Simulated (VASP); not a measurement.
# Te (Pm-3m) in VASP: notebook

The runs below take Te through single point, with r2SCAN.

Program: VASP 6.6.1. These are calculated values, not measurements. Logs are shortened: lines on timing, memory, paths and dates and some standing lists are left out, and cuts for length are marked.

**1. The cell of the first run**

Symmetry: Pm-3m, No. 221, cubic system. The conventional cell has a = 3.312 Å, b = 3.312 Å, c = 3.312 Å, α = 90.00°, β = 90.00°, γ = 90.00°. Within 4.4 Å of Te (site symmetry m-3m) lie 6 Te at 3.31 Å.

This isn't the form of Te at room conditions, which is trigonal, of chains.

**2. Single point, r2SCAN (36.33 Å³/atom)**

The input, POSCAR:

```
Te
1.0
    3.3118663271      0.0000000000      0.0000000000
    0.0000000000      3.3118663271      0.0000000000
    0.0000000000      0.0000000000      3.3118663271
Te
1
Direct
    0.0000000000      0.0000000000      0.0000000000
```

The input, INCAR.step1:

```
PREC = Accurate
ENCUT = 520
ISMEAR = -1
SIGMA = 0.1
LREAL = F
LASPH = T
NELM = 60
NBANDS = 9
GGA = PE
ALGO = Normal
EDIFF = 1E-4
LWAVE = T
LCHARG = F
```

The input, INCAR.step2:

```
PREC = Accurate
ENCUT = 520
EDIFF = 1E-7
ISMEAR = -1
SIGMA = 0.1
LREAL = F
LASPH = T
NELM = 60
ALGO = Normal
ISIF = 2
LWAVE = F
LCHARG = T
METAGGA = R2SCAN
LMIXTAU = T
LELF = T
LVHAR = T
NBANDS = 9
ISTART = 1
```

The input, KPOINTS:

```
Automatic mesh
0
Gamma
  11 11 11
```

Potentials or basis: VASP PAW PBE potentials, release 64 (Te).

Run with:

```
cat potpaw_PBE.64/Te/POTCAR > POTCAR
cp INCAR.step1 INCAR
mpirun -np 1 vasp_std > vasp.out
cp INCAR.step2 INCAR
mpirun -np 1 vasp_std > vasp.out
```

OUTCAR:

```text
PREC = Accurate
   ENCUT = 520
   EDIFF = 1E-7
   ISMEAR = -1
   LREAL = F
   LASPH = T
   NELM = 60
   ISIF = 2
   METAGGA = R2SCAN
   ISTART = 1

 ion  position               nearest neighbor table
   1  0.000  0.000  0.000-

  LATTYP: Found a simple cubic cell.
 ALAT       =     3.3118663271

  Lattice vectors:

 A1 = (   3.3118663271,   0.0000000000,   0.0000000000)
 A2 = (   0.0000000000,   3.3118663271,   0.0000000000)
 A3 = (   0.0000000000,   0.0000000000,   3.3118663271)

Analysis of symmetry for initial positions (statically):
=====================================================================
 Subroutine PRICEL returns:
 Original cell was already a primitive cell.

 Routine SETGRP: Setting up the symmetry group for a
 simple cubic supercell.

 Subroutine GETGRP returns: Found 48 space group operations
 (whereof 48 operations were pure point group operations)
 out of a pool of 48 trial point group operations.

The static configuration has the point symmetry O_h .

Analysis of symmetry for dynamics (positions and initial velocities):
=====================================================================
 Subroutine PRICEL returns:
 Original cell was already a primitive cell.

 Routine SETGRP: Setting up the symmetry group for a
 simple cubic supercell.

 Subroutine GETGRP returns: Found 48 space group operations
 (whereof 48 operations were pure point group operations)
 out of a pool of 48 trial point group operations.

The dynamic configuration has the point symmetry O_h .

 Subroutine INISYM returns: Found 48 space group operations
 (whereof 48 operations are pure point group operations),
 and found     1 'primitive' translations

----------------------------------------------------------------------------------------

                                     Primitive cell

  volume of cell :      36.3261

  direct lattice vectors                    reciprocal lattice vectors
     3.311866327  0.000000000  0.000000000     0.301944554  0.000000000  0.000000000
     0.000000000  3.311866327  0.000000000     0.000000000  0.301944554  0.000000000
     0.000000000  0.000000000  3.311866327     0.000000000  0.000000000  0.301944554

  length of vectors
     3.311866327  3.311866327  3.311866327     0.301944554  0.301944554  0.301944554

  position of ions in fractional coordinates (direct lattice)
     0.000000000  0.000000000  0.000000000

  ion indices of the primitive-cell ions
   primitive index   ion index
                 1           1

----------------------------------------------------------------------------------------

 KPOINTS: Automatic mesh

Automatic generation of k-mesh.
 Grid dimensions read from file:
 generate k-points for:   11   11   11

 Generating k-lattice:

  Cartesian coordinates                     Fractional coordinates (reciprocal lattice)
     0.027449505  0.000000000  0.000000000     0.090909091  0.000000000  0.000000000
     0.000000000  0.027449505  0.000000000     0.000000000  0.090909091  0.000000000
     0.000000000  0.000000000  0.027449505     0.000000000  0.000000000  0.090909091

  Length of vectors
     0.027449505  0.027449505  0.027449505

  Shift w.r.t. Gamma in fractional coordinates (k-lattice)
     0.000000000  0.000000000  0.000000000

 Subroutine IBZKPT returns following result:
 ===========================================

 Found     56 irreducible k-points:

 Following reciprocal coordinates:
            Coordinates               Weight
  0.000000  0.000000  0.000000      1.000000
  0.090909  0.000000  0.000000      6.000000
  0.181818  0.000000  0.000000      6.000000
  0.272727  0.000000  0.000000      6.000000
  0.363636  0.000000  0.000000      6.000000
  0.454545  0.000000  0.000000      6.000000
[... 16 lines left out ...]
  0.181818  0.090909  0.090909     24.000000
  0.272727  0.090909  0.090909     24.000000
 [... further k-points ...]
   k-points           NKPTS =     56   k-points in BZ     NKDIM =     56   number of bands    NBANDS=      9
   number of dos      NEDOS =    301   number of ions     NIONS =      1
   total plane-waves  NPLWV =  21952
   dimension x,y,z NGX =    28 NGY =   28 NGZ =   28
   dimension x,y,z NGXF=    56 NGYF=   56 NGZF=   56
   ions per type =               1
   NGX,Y,Z   is equivalent  to a cutoff of  14.06, 14.06, 14.06 a.u.
   NGXF,Y,Z  is equivalent  to a cutoff of  28.11, 28.11, 28.11 a.u.
 SYSTEM =  unknown system
   PREC   = accura    normal or accurate (medium, high low for compatibility)
   ISTART =      1    job   : 0-new  1-cont  2-samecut
   ICHARG =      0    charge: 1-file 2-atom 10-const
   ISPIN  =      1    spin polarized calculation?
   LNONCOLLINEAR =      F non collinear calculations
   LSORBIT =      F    spin-orbit coupling
   LASPH  =      T    aspherical Exc in radial PAW
   ENCUT  =  520.0 eV  38.22 Ry    6.18 a.u.   6.16  6.16  6.16*2*pi/ulx,y,z
   NELM   =     60;   NELMIN=  2; NELMDL=  0     # of ELM steps
   EDIFF  = 0.1E-06   stopping-criterion for ELM
   LREAL  =      F    real-space projection
   EDIFFG = 0.1E-05   stopping-criterion for IOM
   NSW    =      0    number of steps for IOM
   IBRION =     -1    ionic relax: 0-MD 1-quasi-New 2-CG
   NFREE  =      0    steps in history (QN), initial steepest desc. (CG)
   ISIF   =      2    stress and relaxation
   ISYM   =      2    0-nonsym 1-usesym 2-fastsym
   POTIM  = 0.5000    time-step for ionic-motion
   TEBEG  =    0.0;   TEEND  =   0.0 temperature during run
   PSTRESS=    0.0 pullay stress
   NELECT =       6.0000    total number of electrons
   NUPDOWN=      -1.0000    fix difference up-down
   EMIN   =  10.00;   EMAX   =-10.00  energy-range for DOS
   EFERMI =   0.00;   METHOD = LEGACY
   ISMEAR =    -1;   SIGMA  =   0.10  broadening in eV -4-tet -1-fermi 0-gaus
   EFERMI_NEDOS =   21; number of points for ismear=-14 and -15
   IALGO  =     38    algorithm
   IMIX   =      4    mixing-type and parameters
     AMIX     =   0.40;   BMIX     =  1.00
     AMIX_MAG =   1.60;   BMIX_MAG =  1.00
  volume/ion in A,a.u.               =      36.33       245.14
  Fermi-wavevector in a.u.,A,eV,Ry     =   0.898226  1.697402 10.977324  0.806811
  Thomas-Fermi vector in A             =   2.020909
   LORBIT       =      0    0 simple, 1 ext, 2 COOP (PROOUT), +10 PAW based schemes
   METAGGA = R2SCAN    functional components
   LHFCALC =     F    Hartree Fock is set to
   AEXX    =    0.0000 exact exchange contribution
   IVDW    =     0    specifies the selected vdW correction
   LEPSILON=     F    determine dielectric tensor
   LRPA    =     F    only Hartree local field effects (RPA)
 non-spin polarized calculation
  energy-cutoff  :      520.00
  volume of cell :       36.33
 maximum number of plane-waves:       991
 NGX is ok and might be reduce to    28

 number of electron       5.9999999 magnetization

 Free energy of the ion-electron system (eV)
  ---------------------------------------------------
  ext. energy  EPLUGINS =         0.00000000
  ---------------------------------------------------
  free energy    TOTEN  =       -25.28037548 eV

  energy without entropy =      -25.26063212  energy(sigma->0) =      -25.27050380

 E-fermi :   4.9907     XC(G=0):  -9.2804

 val. band max:        4.9638937048   @ k =   0.4545   0.1818   0.1818
 cond. band min:       5.1796354385   @ k =   0.3636   0.2727   0.1818
 fundamental gap:      0.2157417337
 Fermi energy:         4.9907303464

 k-point     1 :       0.0000    0.0000    0.0000
  band No.  band energies     occupation
      1      -8.4309      2.00000
      2       6.1111      0.00003
      3       6.1111      0.00003
      4       6.1111      0.00003
      5      11.5162      0.00000
      6      11.5162      0.00000
      7      11.7623      0.00000
      8      22.4929      0.00000
      9      22.4929      0.00000

 k-point     2 :       0.0909    0.0000    0.0000
  band No.  band energies     occupation
      1      -8.3421      2.00000
      2       5.1859      0.24868
      3       6.1887      0.00001
      4       6.1887      0.00001
      5      11.6023      0.00000
      6      11.7737      0.00000
      7      12.7316      0.00000
      8      21.0459      0.00000
      9      21.0459      0.00000

 k-point     3 :       0.1818    0.0000    0.0000
  band No.  band energies     occupation
      1      -8.0860      2.00000
      2       3.4586      2.00000
      3       6.4075      0.00000
      4       6.4075      0.00000
      5      11.8539      0.00000
      6      12.0932      0.00000
      7      14.9973      0.00000
      8      19.3062      0.00000
      9      19.3062      0.00000

 k-point     4 :       0.2727    0.0000    0.0000
  band No.  band energies     occupation
      1      -7.6999      2.00000
      2       1.7726      2.00000
      3       6.7223      0.00000
      4       6.7223      0.00000
      5      12.2454      0.00000
      6      12.6135      0.00000
      7      17.0503      0.00000
      8      17.8105      0.00000
      9      17.8105      0.00000

 k-point     5 :       0.3636    0.0000    0.0000
  band No.  band energies     occupation
      1      -7.2706      2.00000
      2       0.4255      2.00000
      3       7.0479      0.00000
      4       7.0479      0.00000
      5      12.7076      0.00000
      6      13.3395      0.00000
      7      16.6851      0.00000
      8      16.6851      0.00000
      9      16.6879      0.00000

 k-point     6 :       0.4545    0.0000    0.0000
  band No.  band energies     occupation
      1      -6.9626      2.00000
      2      -0.3524      2.00000
      3       7.2633      0.00000
      4       7.2633      0.00000
      5      13.0692      0.00000
      6      14.2431      0.00000
      7      15.5032      0.00000
      8      16.0666      0.00000
      9      16.0666      0.00000
[... 169 lines left out ...]
 k-point    21 :       0.4545    0.4545    0.0000
  band No.  band energies     occupation
      1      -5.4638      2.00000
      2       0.9791      2.00000
      3       0.9920      2.00000
      4       8.1702      0.00000
      5       8.3645      0.00000
      6      15.6476      0.00000
      7      17.6313      0.00000
      8      17.6930      0.00000
      9      18.2422      0.00000

 k-point    22 :       0.0909    0.0909    0.0909
  band No.  band energies     occupation
      1      -8.1644      2.00000
      2       5.3274      0.06670
      3       5.3274      0.06670
      4       5.3891      0.03656
      5      12.8400      0.00000
      6      12.8400      0.00000
      7      12.9855      0.00000
      8      19.6991      0.00000
      9      19.7725      0.00000

 k-point    23 :       0.1818    0.0909    0.0909
  band No.  band energies     occupation
      1      -7.9080      2.00000
      2       3.6255      2.00000
      3       5.5513      0.00733
      4       5.6052      0.00428
      5      13.0790      0.00000
      6      13.1712      0.00000
      7      15.0401      0.00000
      8      17.9641      0.00000
      9      18.1973      0.00000

 k-point    24 :       0.2727    0.0909    0.0909
  band No.  band energies     occupation
      1      -7.5215      2.00000
      2       1.9418      2.00000
      3       5.8758      0.00029
      4       5.9507      0.00014
      5      13.4442      0.00000
      6      13.4675      0.00000
      7      15.9476      0.00000
      8      16.4144      0.00000
      9      18.4993      0.00000

 [... further k-points ...]
[... 5 lines left out ...]
  --------------------------------------------------------------------------------------
  -------------------------------------------------------------------------------------
  Total       -1.0776144     -1.0776144     -1.0776144      0.0000000      0.0000000      0.0000000
  in kB      -47.5286615    -47.5286615    -47.5286615      0.0000000      0.0000000      0.0000000
  external PRESSURE =     -47.5286615 kB  Pullay stress =       0.0000000 kB

 VOLUME and BASIS-vectors are now :
 -----------------------------------------------------------------------------
  energy-cutoff  :      520.00
  volume of cell :       36.33
      direct lattice vectors                 reciprocal lattice vectors
     3.311866327  0.000000000  0.000000000     0.301944554  0.000000000  0.000000000
     0.000000000  3.311866327  0.000000000     0.000000000  0.301944554  0.000000000
     0.000000000  0.000000000  3.311866327     0.000000000  0.000000000  0.301944554

 POSITION                                       TOTAL-FORCE (eV/Angst)
 -----------------------------------------------------------------------------------
      0.00000      0.00000      0.00000         0.000000      0.000000      0.000000
 -----------------------------------------------------------------------------------
    total drift:                                0.000000     -0.000000     -0.000000

  FREE ENERGIE OF THE ION-ELECTRON SYSTEM (eV)
  ---------------------------------------------------
  free  energy   TOTEN  =       -25.2803754804 eV

  energy  without entropy=      -25.2606321229  energy(sigma->0) =      -25.27050380
```

It took 56 s on 1 thread of AMD EPYC 7R13 (Zen 3), shared host; peak memory 0.14 GiB.

Results:

* Free energy: -25.2804 eV
* Pressure: -4.8 GPa
* Band gap on the k mesh: zero (bands 3 and 4 overlap by 5.02 eV)

Levels at points of the mesh, in eV from the Fermi level:
```csv
k point,band 1,band 2,band 3,band 4,band 5,band 6,band 7,band 8
"(0.00, 0.00, 0.00)",-13.42,1.12,1.12,1.12,6.53,6.53,6.77,17.50
```

Caveat: the cell stands under tension; the PAW data sets were made with another functional, which shifts forces and pressure a little; spin-orbit coupling is left out, which moves the levels of the heavy elements.

**3. Single point, r2SCAN**

This run uses another cell than the first one, of 32.43 Å³/atom.

The input, POSCAR:

```
Te
1.0
    3.1890901194      0.0000000000      0.0000000000
    0.0000000000      3.1890901194      0.0000000000
    0.0000000000      0.0000000000      3.1890901194
Te
1
Direct
    0.0000000000      0.0000000000      0.0000000000
```

The input, INCAR.step1:

```
  ALGO = Normal
  EDIFF = 1E-4
  ENCUT = 520
  GGA = PE
  ISMEAR = -1
  LASPH = T
  LCHARG = F
  LREAL = F
  LWAVE = T
  NBANDS = 9
  NELM = 80
  PREC = Accurate
  SIGMA = 0.1
```

The input, INCAR.step2:

```
  ALGO = Normal
  EDIFF = 1E-6
  ENCUT = 520
  ISIF = 2
  ISMEAR = -1
  ISTART = 1
  LASPH = T
  LCHARG = F
  LMIXTAU = T
  LREAL = F
  LWAVE = F
  METAGGA = R2SCAN
  NBANDS = 9
  NELM = 80
  PREC = Accurate
  SIGMA = 0.1
```

The input, KPOINTS:

```
k-points
0
Gamma
  16 16 16
```

Potentials or basis: VASP PAW PBE potentials, release 64 (Te).

Run with:

```
cat potpaw_PBE.64/Te/POTCAR > POTCAR
cp INCAR.step1 INCAR
mpirun -np 1 vasp_std > vasp.out
cp INCAR.step2 INCAR
mpirun -np 1 vasp_std > vasp.out
```

It took 80 s on 1 thread of AMD EPYC 7R13 (Zen 3), shared host; peak memory 0.15 GiB.

It converged, with:

| Item | Value |
| --- | --- |
| Free energy | -25.3435 eV |
| Pressure | -0.1 GPa |
| Band gap on the k mesh | zero (bands 3 and 4 overlap by 5.95 eV) |

Levels at points of the mesh, in eV from the Fermi level:
```tsv
k point	band 1	band 2	band 3	band 4	band 5	band 6	band 7	band 8
(0.00, 0.00, 0.00)	-14.26	1.28	1.28	1.28	6.38	6.38	7.28	18.32
(0.50, 0.00, 0.00)	-12.40	-6.30	2.74	2.74	8.18	10.31	10.37	11.18
(0.50, 0.50, 0.00)	-10.47	-4.69	-4.69	2.43	4.16	11.52	13.03	13.03
(0.50, 0.50, 0.50)	-8.39	-3.21	-3.21	-3.21	4.82	4.82	4.82	7.69
```

Caveat: the PAW data sets were made with another functional, which shifts forces and pressure a little; spin-orbit coupling is left out, which moves the levels of the heavy elements.

The gap in the log of VASP goes by the Fermi energy; the results here count the filled bands.